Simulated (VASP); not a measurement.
# Zr2O (I4/mmm) in VASP: single point with r2SCAN

Aim: the single point of Zr2O with r2SCAN.

Everything below comes from runs of VASP 6.6.1. Logs are shortened: lines on timing, memory, paths and dates and some standing lists are left out, and cuts for length are marked.

**1. The cell of the first run**

It takes space group I4/mmm (No. 139, tetragonal). The conventional cell has a = 3.920 Å, b = 3.920 Å, c = 6.429 Å, α = 90.00°, β = 90.00°, γ = 90.00°. Within 1.6 Å of Zr (site symmetry 4mm) lie 1 Zr at 1.20 Å. Within 3.5 Å of O (site symmetry 4/mmm) lie 10 Zr at 2.62 to 2.84 Å.

**2. Single point, r2SCAN**

File POSCAR:

```
Zr2O
1.0
   -1.9598565514      1.9598565514      3.2143662719
    1.9598565514     -1.9598565514      3.2143662719
    1.9598565514      1.9598565514     -3.2143662719
Zr O
2 1
Direct
    0.5930000000      0.5930000000      0.0000000000
    0.4070000000      0.4070000000      0.0000000000
    0.0000000000      0.0000000000      0.0000000000
```

File INCAR.step1:

```
  PREC = Accurate
  ENCUT = 1480
  ISMEAR = 0
  SIGMA = 0.1
  LREAL = F
  LASPH = T
  NELM = 120
  NBANDS = 22
  GGA = PE
  ALGO = Normal
  EDIFF = 1E-5
  LWAVE = T
  LCHARG = F
  GGA_COMPAT = F
```

File INCAR.step2:

```
  PREC = Accurate
  ENCUT = 1480
  EDIFF = 1E-6
  ISMEAR = 0
  SIGMA = 0.1
  LREAL = F
  LASPH = T
  NELM = 120
  ALGO = Normal
  ISIF = 2
  LWAVE = F
  LCHARG = F
  METAGGA = R2SCAN
  LMIXTAU = T
  NBANDS = 22
  ISTART = 1
  GGA_COMPAT = F
```

File KPOINTS:

```
Automatic mesh
0
Gamma
  6 6 6
```

Potentials or basis: VASP PAW PBE potentials, release 64 (Zr_sv, O_h).

On the command line:

```bash
$ cat potpaw_PBE.64/Zr_sv/POTCAR potpaw_PBE.64/O_h/POTCAR > POTCAR
$ cp INCAR.step1 INCAR
$ mpirun -np 1 vasp_std > vasp.out
$ cp INCAR.step2 INCAR
$ mpirun -np 1 vasp_std > vasp.out
```

OUTCAR:

```text
PREC = Accurate
   ENCUT = 1480
   EDIFF = 1E-6
   ISMEAR = 0
   LREAL = F
   LASPH = T
   NELM = 120
   ISIF = 2
   METAGGA = R2SCAN
   ISTART = 1

 ion  position               nearest neighbor table
   1  0.593  0.593  0.000-   2 1.20   3 2.62   2 3.43   2 3.43   2 3.43   2 3.43
   2  0.407  0.407  0.000-   1 1.20   3 2.62   1 3.43   1 3.43   1 3.43   1 3.43
   3  0.000  0.000  0.000-   1 2.62   2 2.62

 -----------------------------------------------------------------------------
|                                                                             |
|           W    W    AA    RRRRR   N    N  II  N    N   GGGG   !!!           |
|           W    W   A  A   R    R  NN   N  II  NN   N  G    G  !!!           |
|           W    W  A    A  R    R  N N  N  II  N N  N  G       !!!           |
|           W WW W  AAAAAA  RRRRR   N  N N  II  N  N N  G  GGG   !            |
|           WW  WW  A    A  R   R   N   NN  II  N   NN  G    G                |
|           W    W  A    A  R    R  N    N  II  N    N   GGGG   !!!           |
|                                                                             |
|     The distance between some ions is very small. Please check the          |
|     nearest-neighbor list in the OUTCAR file.                               |
|     I HOPE YOU KNOW WHAT YOU ARE DOING!                                     |
|                                                                             |
 -----------------------------------------------------------------------------

  LATTYP: Found a body centered tetragonal cell.
 ALAT       =     3.9197131028
 C/A-ratio  =     1.6401028277

  Lattice vectors:

 A1 = (  -1.9598565514,   1.9598565514,   3.2143662719)
 A2 = (   1.9598565514,  -1.9598565514,   3.2143662719)
 A3 = (   1.9598565514,   1.9598565514,  -3.2143662719)

Analysis of symmetry for initial positions (statically):
=====================================================================
 Subroutine PRICEL returns:
 Original cell was already a primitive cell.

 Routine SETGRP: Setting up the symmetry group for a
 body centered tetragonal supercell.

 Subroutine GETGRP returns: Found 16 space group operations
 (whereof 16 operations were pure point group operations)
 out of a pool of 16 trial point group operations.

The static configuration has the point symmetry D_4h.

Analysis of symmetry for dynamics (positions and initial velocities):
=====================================================================
 Subroutine PRICEL returns:
 Original cell was already a primitive cell.

[... 111 lines left out ...]
   EDIFFG = 0.1E-04   stopping-criterion for IOM
   NSW    =      0    number of steps for IOM
   IBRION =     -1    ionic relax: 0-MD 1-quasi-New 2-CG
   NFREE  =      0    steps in history (QN), initial steepest desc. (CG)
   ISIF   =      2    stress and relaxation
   ISYM   =      2    0-nonsym 1-usesym 2-fastsym
   POTIM  = 0.5000    time-step for ionic-motion
   TEBEG  =    0.0;   TEEND  =   0.0 temperature during run
   PSTRESS=    0.0 pullay stress
   NELECT =      30.0000    total number of electrons
   NUPDOWN=      -1.0000    fix difference up-down
   EMIN   =  10.00;   EMAX   =-10.00  energy-range for DOS
   EFERMI =   0.00;   METHOD = LEGACY
   ISMEAR =     0;   SIGMA  =   0.10  broadening in eV -4-tet -1-fermi 0-gaus
   EFERMI_NEDOS =   21; number of points for ismear=-14 and -15
   IALGO  =     38    algorithm
   IMIX   =      4    mixing-type and parameters
     AMIX     =   0.40;   BMIX     =  1.00
     AMIX_MAG =   1.60;   BMIX_MAG =  1.00
  volume/ion in A,a.u.               =      16.46       111.09
  Fermi-wavevector in a.u.,A,eV,Ry     =   1.386481  2.620069 26.154884  1.922330
  Thomas-Fermi vector in A             =   2.510793
   LORBIT       =      0    0 simple, 1 ext, 2 COOP (PROOUT), +10 PAW based schemes
   METAGGA = R2SCAN    functional components
   LHFCALC =     F    Hartree Fock is set to
   AEXX    =    0.0000 exact exchange contribution
   IVDW    =     0    specifies the selected vdW correction
   LEPSILON=     F    determine dielectric tensor
   LRPA    =     F    only Hartree local field effects (RPA)
 non-spin polarized calculation
 Gauss-broadening in eV      SIGMA  =   0.10
  energy-cutoff  :     1480.00
  volume of cell :       49.39
 maximum number of plane-waves:      6436
 NGX is ok and might be reduce to    54

 number of electron      29.9999999 magnetization

 Free energy of the ion-electron system (eV)
  ---------------------------------------------------
  ext. energy  EPLUGINS =         0.00000000
  ---------------------------------------------------
  free energy    TOTEN  =        29.10359199 eV

  energy without entropy =       29.12859175  energy(sigma->0) =       29.11609187

 E-fermi :   5.1184     XC(G=0): -11.0068

 val. band max:        5.1145845774   @ k =   0.5000   0.1667  -0.0000
 cond. band min:       5.1188301611   @ k =  -0.3333   0.3333   0.3333
 fundamental gap:      0.0042455838
 Fermi energy:         5.1183680186

 k-point     1 :       0.0000    0.0000    0.0000
  band No.  band energies     occupation
      1     -63.5332      2.00000
      2     -36.8238      2.00000
      3     -30.4914      2.00000
      4     -30.4914      2.00000
      5     -27.1424      2.00000
      6     -15.1500      2.00000
[... 589 lines left out ...]
     21      14.6745      0.00000
     22      16.4466      0.00000

 [... further k-points ...]

------------------------ aborting loop because EDIFF is reached ----------------------------------------

  FORCE on cell =-STRESS in cart. coord.  units (eV):
  Direction    XX          YY          ZZ          XY          YZ          ZX
  --------------------------------------------------------------------------------------
  -------------------------------------------------------------------------------------
  Total       -6.3520017     -6.3520017     31.4520085      0.0000000      0.0000000      0.0000000
  in kB     -206.0711821   -206.0711821   1020.3638013      0.0000000      0.0000000      0.0000000
  external PRESSURE =     202.7404790 kB  Pullay stress =       0.0000000 kB

 VOLUME and BASIS-vectors are now :
 -----------------------------------------------------------------------------
  energy-cutoff  :     1480.00
  volume of cell :       49.39
      direct lattice vectors                 reciprocal lattice vectors
    -1.959856551  1.959856551  3.214366272     0.000000000  0.255120713  0.155551657
     1.959856551 -1.959856551  3.214366272     0.255120713  0.000000000  0.155551657
     1.959856551  1.959856551 -3.214366272     0.255120713  0.255120713  0.000000000

 POSITION                                       TOTAL-FORCE (eV/Angst)
 -----------------------------------------------------------------------------------
      0.00000      0.00000      3.81224        -0.000000     -0.000000     24.432897
      0.00000      0.00000      2.61649        -0.000000     -0.000000    -24.432897
      0.00000      0.00000      0.00000         0.000000      0.000000     -0.000000
 -----------------------------------------------------------------------------------
    total drift:                                0.000000      0.000000     -0.000000

  FREE ENERGIE OF THE ION-ELECTRON SYSTEM (eV)
  ---------------------------------------------------
  free  energy   TOTEN  =        29.1035919911 eV

  energy  without entropy=       29.1285917541  energy(sigma->0) =       29.11609187
```

OSZICAR.step1:

```text
N       E                     dE             d eps       ncg     rms          rms(c)
DAV:   1     0.565101200893E+03    0.56510E+03   -0.30281E+04  1320   0.308E+03
DAV:   2     0.109398867230E+03   -0.45570E+03   -0.43678E+03  1478   0.619E+02
DAV:   3     0.669521302117E+02   -0.42447E+02   -0.40622E+02  2574   0.127E+02
DAV:   4     0.645865653405E+02   -0.23656E+01   -0.22815E+01  1518   0.261E+01
DAV:   5     0.645106293521E+02   -0.75936E-01   -0.75859E-01  1748   0.366E+00    0.339E+02
DAV:   6     0.565250990534E+02   -0.79855E+01   -0.87004E+01  1756   0.553E+01    0.184E+02
DAV:   7     0.209700565920E+02   -0.35555E+02   -0.29526E+02  1706   0.755E+01    0.105E+02
DAV:   8     0.584100220503E+02    0.37440E+02   -0.45640E+01  1620   0.465E+01    0.151E+01
DAV:   9     0.586616145871E+02    0.25159E+00   -0.73102E+00  1470   0.168E+01    0.117E+01
DAV:  10     0.586284960377E+02   -0.33119E-01   -0.18796E+00  1942   0.937E+00    0.482E+00
DAV:  11     0.585950327604E+02   -0.33463E-01   -0.23909E+00  1756   0.702E+00    0.608E+00
DAV:  12     0.587280430560E+02    0.13301E+00   -0.33399E-01  1566   0.342E+00    0.233E+00
DAV:  13     0.587485760650E+02    0.20533E-01   -0.10281E-01  1460   0.155E+00    0.146E+00
DAV:  14     0.587487937871E+02    0.21772E-03   -0.47835E-03  1512   0.657E-01    0.110E+00
DAV:  15     0.587484305106E+02   -0.36328E-03   -0.11027E-03  1500   0.344E-01    0.184E-01
DAV:  16     0.587484273325E+02   -0.31780E-05   -0.10262E-03  1624   0.149E-01    0.166E-01
DAV:  17     0.587484730511E+02    0.45719E-04   -0.15953E-04  1584   0.653E-02    0.104E-01
DAV:  18     0.587484732559E+02    0.20483E-06   -0.17148E-05  1086   0.373E-02
   1 F= 0.58748473E+02 E0= 0.58762210E+02  d E =-.274734E-01
```

Wall time 9.4 min (1 thread of Intel Xeon 6975P-C (Granite Rapids), shared host); peak memory 0.51 GiB.

What came out:

- Free energy: 29.1036 eV
- Pressure: 20.3 GPa
- Largest force: 24.433 eV/Å
- Band gap on the k mesh: zero (bands 15 and 16 overlap by 0.85 eV)

Forces in eV/Å, atoms in the order of the input:
```
Zr    0.000   0.000  24.433
Zr    0.000   0.000 -24.433
O     0.000   0.000   0.000
```

Levels at points of the mesh, in eV from the Fermi level:
```
           k point  band 13  band 14  band 15  band 16  band 17  band 18
(0.00, 0.00, 0.00)    -2.26    -1.83    -0.93     1.07     1.07     2.10
(0.50, 0.00, 0.00)    -1.08    -0.78    -0.01     1.06     1.31     1.70
(0.50, 0.50, 0.00)    -1.21    -0.76    -0.53    -0.39     1.20     1.53
(0.50, 0.50, 0.50)    -2.48    -1.92    -0.33    -0.14    -0.14     0.55
```

Caveat: atoms lie so close that the PAW spheres overlap strongly, which falsifies energies and pressures; the stress differs along the axes, from -21 to 102 GPa; the PAW data sets were made with another functional, which shifts forces and pressure a little.
